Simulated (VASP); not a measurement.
# Sc5Te (P4/mmm) in VASP: relaxation of cell and atoms with PBE

Aim: the relaxation of cell and atoms of Sc5Te with PBE.

Program: VASP 6.6.1. These are calculated values, not measurements. Logs are shortened: lines on timing, memory, paths and dates and some standing lists are left out, and cuts for length are marked.

## 1. The cell of the first run

The structure is tetragonal, space group P4/mmm (No. 123). The conventional cell has a = 3.778 Å, b = 3.778 Å, c = 10.073 Å, α = 90.00°, β = 90.00°, γ = 90.00°. Sc (site symmetry 4mm) has 13 Sc at 3.16 to 3.78 Å and 1 Te at 3.34 Å within 4.2 Å. Within 4.1 Å of Sc (site symmetry 4mm) lie 4 Te at 3.10 Å and 10 Sc at 3.16 to 3.78 Å. Sc (site symmetry 4/mmm) has 14 Sc at 3.16 to 3.78 Å within 4.2 Å. Te (site symmetry 4/mmm) has 10 Sc at 3.10 to 3.34 Å and 4 Te at 3.78 Å within 4.1 Å.

The cell was generated, and may not be a known phase.

## 2. Relaxation of cell and atoms, PBE

The input, INCAR:

```
PREC = Accurate
ENCUT = 600
EDIFF = 1E-7
ISMEAR = 0
SIGMA = 0.1
LREAL = F
LASPH = T
NELM = 80
ALGO = Fast
ISIF = 3
LWAVE = F
LCHARG = F
GGA = PE
IBRION = 2
NSW = 100
EDIFFG = -0.01
```

The input, KPOINTS:

```
Automatic mesh
0
Gamma
  10 10 4
```

The input, POSCAR:

```
Sc5Te
1.0
    3.7780069170      0.0000000000      0.0000000000
    0.0000000000      3.7780069170      0.0000000000
    0.0000000000      0.0000000000     10.0728787094
Sc Te
5 1
Direct
    0.5000000000      0.5000000000      0.3320643633
    0.5000000000      0.5000000000      0.6679356367
    0.0000000000      0.0000000000      0.1568729725
    0.0000000000      0.0000000000      0.8431270275
    0.0000000000      0.0000000000      0.5000000000
    0.5000000000      0.5000000000      0.0000000000
```

Potentials or basis: VASP PAW PBE potentials, release 64 (Sc_sv, Te).

On the command line:

```sh
$ cat potpaw_PBE.64/Sc_sv/POTCAR potpaw_PBE.64/Te/POTCAR > POTCAR
$ mpirun -np 1 vasp_std > vasp.out
```

OUTCAR:

```text
PREC = Accurate
   ENCUT = 600
   EDIFF = 1E-7
   ISMEAR = 0
   LREAL = F
   LASPH = T
   NELM = 80
   ISIF = 3
   GGA = PE
   IBRION = 2
   NSW = 100
   EDIFFG = -0.01

 ion  position               nearest neighbor table
   1  0.500  0.500  0.332-   5 3.16   5 3.16   5 3.16   5 3.16   3 3.20   3 3.20   3 3.20   3 3.20
                             6 3.34   2 3.38
   2  0.500  0.500  0.668-   5 3.16   5 3.16   5 3.16   5 3.16   4 3.20   4 3.20   4 3.20   4 3.20
                             6 3.34   1 3.38
   3  0.000  0.000  0.157-   6 3.10   6 3.10   6 3.10   6 3.10   4 3.16   1 3.20   1 3.20   1 3.20
                             1 3.20
   4  0.000  0.000  0.843-   6 3.10   6 3.10   6 3.10   6 3.10   3 3.16   2 3.20   2 3.20   2 3.20
                             2 3.20
   5  0.000  0.000  0.500-   1 3.16   2 3.16   1 3.16   2 3.16   1 3.16   2 3.16   1 3.16   2 3.16

   6  0.500  0.500  0.000-   3 3.10   4 3.10   3 3.10   4 3.10   3 3.10   4 3.10   3 3.10   4 3.10
                             1 3.34   2 3.34

  LATTYP: Found a simple tetragonal cell.
 ALAT       =     3.7780069170
 C/A-ratio  =     2.6661885303

  Lattice vectors:

 A1 = (   3.7780069170,   0.0000000000,   0.0000000000)
 A2 = (   0.0000000000,   3.7780069170,   0.0000000000)
 A3 = (   0.0000000000,   0.0000000000,  10.0728787094)

Analysis of symmetry for initial positions (statically):
=====================================================================
 Subroutine PRICEL returns:
 Original cell was already a primitive cell.

 Routine SETGRP: Setting up the symmetry group for a
 simple tetragonal supercell.

 Subroutine GETGRP returns: Found 16 space group operations
 (whereof 16 operations were pure point group operations)
 out of a pool of 16 trial point group operations.

The static configuration has the point symmetry D_4h.

Analysis of symmetry for dynamics (positions and initial velocities):
=====================================================================
 Subroutine PRICEL returns:
 Original cell was already a primitive cell.

 Routine SETGRP: Setting up the symmetry group for a
 simple tetragonal supercell.

 Subroutine GETGRP returns: Found 16 space group operations
 (whereof 16 operations were pure point group operations)
 out of a pool of 16 trial point group operations.

The dynamic configuration has the point symmetry D_4h.

 Subroutine INISYM returns: Found 16 space group operations
 (whereof 16 operations are pure point group operations),
 and found     1 'primitive' translations

----------------------------------------------------------------------------------------

                                     Primitive cell

  volume of cell :     143.7736

  direct lattice vectors                    reciprocal lattice vectors
     3.778006917  0.000000000  0.000000000     0.264689828  0.000000000  0.000000000
     0.000000000  3.778006917  0.000000000     0.000000000  0.264689828  0.000000000
     0.000000000  0.000000000 10.072878709     0.000000000  0.000000000  0.099276486

  length of vectors
     3.778006917  3.778006917 10.072878709     0.264689828  0.264689828  0.099276486

  position of ions in fractional coordinates (direct lattice)
     0.500000000  0.500000000  0.332064363
     0.500000000  0.500000000  0.667935637
     0.000000000  0.000000000  0.156872972
     0.000000000  0.000000000  0.843127028
     0.000000000  0.000000000  0.500000000
     0.500000000  0.500000000  0.000000000

  ion indices of the primitive-cell ions
   primitive index   ion index
                 1           1
                 2           2
                 3           3
                 4           4
                 5           5
                 6           6

----------------------------------------------------------------------------------------

 KPOINTS: Automatic mesh

Automatic generation of k-mesh.
 Grid dimensions read from file:
 generate k-points for:   10   10    4

 Generating k-lattice:

  Cartesian coordinates                     Fractional coordinates (reciprocal lattice)
     0.026468983  0.000000000  0.000000000     0.100000000  0.000000000  0.000000000
     0.000000000  0.026468983  0.000000000     0.000000000  0.100000000  0.000000000
     0.000000000  0.000000000  0.024819121     0.000000000  0.000000000  0.250000000

  Length of vectors
     0.026468983  0.026468983  0.024819121

  Shift w.r.t. Gamma in fractional coordinates (k-lattice)
     0.000000000  0.000000000  0.000000000

 Subroutine IBZKPT returns following result:
 ===========================================

 Found     63 irreducible k-points:

 Following reciprocal coordinates:
            Coordinates               Weight
  0.000000  0.000000  0.000000      1.000000
  0.100000  0.000000  0.000000      4.000000
  0.200000  0.000000  0.000000      4.000000
  0.300000  0.000000  0.000000      4.000000
  0.400000  0.000000  0.000000      4.000000
  0.500000  0.000000  0.000000      2.000000
[... 16 lines left out ...]
  0.100000  0.000000  0.250000      8.000000
  0.200000  0.000000  0.250000      8.000000
 [... further k-points ...]
   k-points           NKPTS =     63   k-points in BZ     NKDIM =     63   number of bands    NBANDS=     36
   number of dos      NEDOS =    301   number of ions     NIONS =      6
   total plane-waves  NPLWV =  72000
   dimension x,y,z NGX =    30 NGY =   30 NGZ =   80
   dimension x,y,z NGXF=    60 NGYF=   60 NGZF=  160
   ions per type =               5   1
   NGX,Y,Z   is equivalent  to a cutoff of  13.20, 13.20, 13.20 a.u.
   NGXF,Y,Z  is equivalent  to a cutoff of  26.40, 26.40, 26.41 a.u.
 SYSTEM =  unknown system
   PREC   = accura    normal or accurate (medium, high low for compatibility)
   ISTART =      0    job   : 0-new  1-cont  2-samecut
   ICHARG =      2    charge: 1-file 2-atom 10-const
   ISPIN  =      1    spin polarized calculation?
   LNONCOLLINEAR =      F non collinear calculations
   LSORBIT =      F    spin-orbit coupling
   LASPH  =      T    aspherical Exc in radial PAW
   ENCUT  =  600.0 eV  44.10 Ry    6.64 a.u.   7.55  7.55 20.12*2*pi/ulx,y,z
   NELM   =     80;   NELMIN=  2; NELMDL= -5     # of ELM steps
   EDIFF  = 0.1E-06   stopping-criterion for ELM
   LREAL  =      F    real-space projection
   EDIFFG = -.1E-01   stopping-criterion for IOM
   NSW    =    100    number of steps for IOM
   IBRION =      2    ionic relax: 0-MD 1-quasi-New 2-CG
   NFREE  =      1    steps in history (QN), initial steepest desc. (CG)
   ISIF   =      3    stress and relaxation
   ISYM   =      2    0-nonsym 1-usesym 2-fastsym
   POTIM  = 0.5000    time-step for ionic-motion
   TEBEG  =    0.0;   TEEND  =   0.0 temperature during run
   PSTRESS=    0.0 pullay stress
   NELECT =      61.0000    total number of electrons
   NUPDOWN=      -1.0000    fix difference up-down
   EMIN   =  10.00;   EMAX   =-10.00  energy-range for DOS
   EFERMI =   0.00;   METHOD = LEGACY
   ISMEAR =     0;   SIGMA  =   0.10  broadening in eV -4-tet -1-fermi 0-gaus
   EFERMI_NEDOS =   21; number of points for ismear=-14 and -15
   IALGO  =     68    algorithm
   IMIX   =      4    mixing-type and parameters
     AMIX     =   0.40;   BMIX     =  1.00
     AMIX_MAG =   1.60;   BMIX_MAG =  1.00
  volume/ion in A,a.u.               =      23.96       161.71
  Fermi-wavevector in a.u.,A,eV,Ry     =   1.230151  2.324648 20.589307  1.513271
  Thomas-Fermi vector in A             =   2.365011
   LORBIT       =      0    0 simple, 1 ext, 2 COOP (PROOUT), +10 PAW based schemes
   GGA     = PE    functional components
   LHFCALC =     F    Hartree Fock is set to
   AEXX    =    0.0000 exact exchange contribution
   IVDW    =     0    specifies the selected vdW correction
   LEPSILON=     F    determine dielectric tensor
   LRPA    =     F    only Hartree local field effects (RPA)
 conjugate gradient relaxation of ions
 non-spin polarized calculation
 RMM-DIIS sequential band-by-band and
 Gauss-broadening in eV      SIGMA  =   0.10
  energy-cutoff  :      600.00
  volume of cell :      143.77
 maximum number of plane-waves:      4828
   NGX = 15   NGY = 15   NGZ = 41

--------------------------------------- Ionic step        1  -------------------------------------------

 number of electron      61.0000031 magnetization

 Free energy of the ion-electron system (eV)
  ---------------------------------------------------
  ext. energy  EPLUGINS =         0.00000000
  ---------------------------------------------------
  free energy    TOTEN  =       -36.43356693 eV

  energy without entropy =      -36.38902293  energy(sigma->0) =      -36.41129493

------------------------ aborting loop because EDIFF is reached ----------------------------------------

  FORCE on cell =-STRESS in cart. coord.  units (eV):
  Direction    XX          YY          ZZ          XY          YZ          ZX
  --------------------------------------------------------------------------------------
  -------------------------------------------------------------------------------------
  Total        0.2486352      0.2486352     -0.0171723      0.0000000      0.0000000      0.0000000
  in kB        2.7707289      2.7707289     -0.1913641      0.0000000      0.0000000      0.0000000
  external PRESSURE =       1.7833645 kB  Pullay stress =       0.0000000 kB
[... 185 lines left out ...]
  energy  without entropy=      -36.3905024743  energy(sigma->0) =      -36.41269066

--------------------------------------- Ionic step        6  -------------------------------------------

 number of electron      61.0000026 magnetization

 Free energy of the ion-electron system (eV)
  ---------------------------------------------------
  ext. energy  EPLUGINS =         0.00000000
  ---------------------------------------------------
  free energy    TOTEN  =       -36.43492926 eV

  energy without entropy =      -36.39051822  energy(sigma->0) =      -36.41272374

 E-fermi :   5.1522     XC(G=0): -10.1094

 val. band max:        5.1514627730   @ k =   0.5000   0.4000   0.5000
 cond. band min:       5.1563208026   @ k =   0.4000   0.0000   0.5000
 fundamental gap:      0.0048580296
 Fermi energy:         5.1522475521

 k-point     1 :       0.0000    0.0000    0.0000
  band No.  band energies     occupation
      1     -44.5910      2.00000
      2     -44.5753      2.00000
      3     -44.4301      2.00000
      4     -44.3469      2.00000
      5     -44.3333      2.00000
      6     -23.2698      2.00000
[... 925 lines left out ...]
     35       6.2509      0.00000
     36       6.3254      0.00000

 [... further k-points ...]

------------------------ aborting loop because EDIFF is reached ----------------------------------------

  FORCE on cell =-STRESS in cart. coord.  units (eV):
  Direction    XX          YY          ZZ          XY          YZ          ZX
  --------------------------------------------------------------------------------------
  -------------------------------------------------------------------------------------
  Total       -0.0090839     -0.0090839      0.0290566      0.0000000      0.0000000     -0.0000000
  in kB       -0.1009254     -0.1009254      0.3228311      0.0000000      0.0000000     -0.0000000
  external PRESSURE =       0.0403267 kB  Pullay stress =       0.0000000 kB
[... 21 lines left out ...]
  FREE ENERGIE OF THE ION-ELECTRON SYSTEM (eV)
  ---------------------------------------------------
  free  energy   TOTEN  =       -36.4349292632 eV

  energy  without entropy=      -36.3905182154  energy(sigma->0) =      -36.41272374

 reached required accuracy - stopping structural energy minimisation
```

It took 1.5 h on 1 thread of Intel Xeon 8259CL, shared host; peak memory 0.5 GiB.

Results:

| Item | Value |
| --- | --- |
| Free energy | -36.4349 eV |
| Relaxed volume | 24.03 Å³/atom |
| Relaxed cell | a = 3.790 Å, b = 3.790 Å, c = 10.041 Å, α = 90.00°, β = 90.00°, γ = 90.00° |
| Space group after relaxing (to 0.1 Å) | P4/mmm (No. 123) |
| Energy gained by relaxing | 0.2 meV/atom |
| Ionic steps | 6 |
| Pressure after relaxing | 0.0 GPa |
| Largest force after relaxing | 0.009 eV/Å |
| Band gap on the k mesh | zero (an odd number of electrons rules out a gap without spin polarisation) |

Forces on the atoms (eV/Å):
```
Sc   0.000  0.000  0.009
Sc   0.000  0.000 -0.009
Sc   0.000  0.000  0.003
Sc   0.000  0.000 -0.003
Sc   0.000  0.000  0.000
Te   0.000  0.000  0.000
```

Step by step:
| step | energy change (eV) | largest force (eV/Å) | pressure (GPa) | volume (Å³) |
| --- | --- | --- | --- | --- |
| 1 | 0.0000 | 0.0422 | 0.18 | 143.77 |
| 2 | -0.0008 | 0.0318 | -0.05 | 144.33 |
| 3 | -0.0008 | 0.0302 | -0.11 | 144.46 |
| 4 | -0.0012 | 0.0206 | -0.05 | 144.32 |
| 5 | -0.0013 | 0.0148 | 0.01 | 144.19 |
| 6 | -0.0014 | 0.0095 | 0.00 | 144.21 |

Final structure:
```xyz
6
Lattice="3.7897 0.0000 0.0000 0.0000 3.7897 0.0000 0.0000 0.0000 10.0411" Properties=species:S:1:pos:R:3 pbc="T T T"
Sc    1.8948    1.8948    3.3410
Sc    1.8948    1.8948    6.7001
Sc    0.0000    0.0000    1.5830
Sc    3.7897    0.0000    8.4581
Sc    0.0000    0.0000    5.0205
Te    1.8948    1.8948    0.0000
```

Levels at points of the mesh, in eV from the Fermi level:
```csv
k point,band 28,band 29,band 30,band 31,band 32,band 33
"(0.00, 0.00, 0.00)",-1.27,-0.77,-0.44,-0.07,1.15,1.25
"(0.50, 0.00, 0.00)",-1.48,-0.51,0.16,0.35,0.37,0.48
"(0.50, 0.50, 0.00)",-0.25,-0.25,-0.13,-0.13,-0.04,-0.04
"(0.00, 0.00, 0.50)",-1.10,-0.91,-0.63,0.49,1.19,1.32
"(0.50, 0.00, 0.50)",-1.60,-0.34,0.11,0.17,0.18,0.43
"(0.50, 0.50, 0.50)",-0.29,-0.29,-0.18,-0.18,0.02,0.02
```

Caveat: spin-orbit coupling is left out, which moves the levels of the heavy elements.
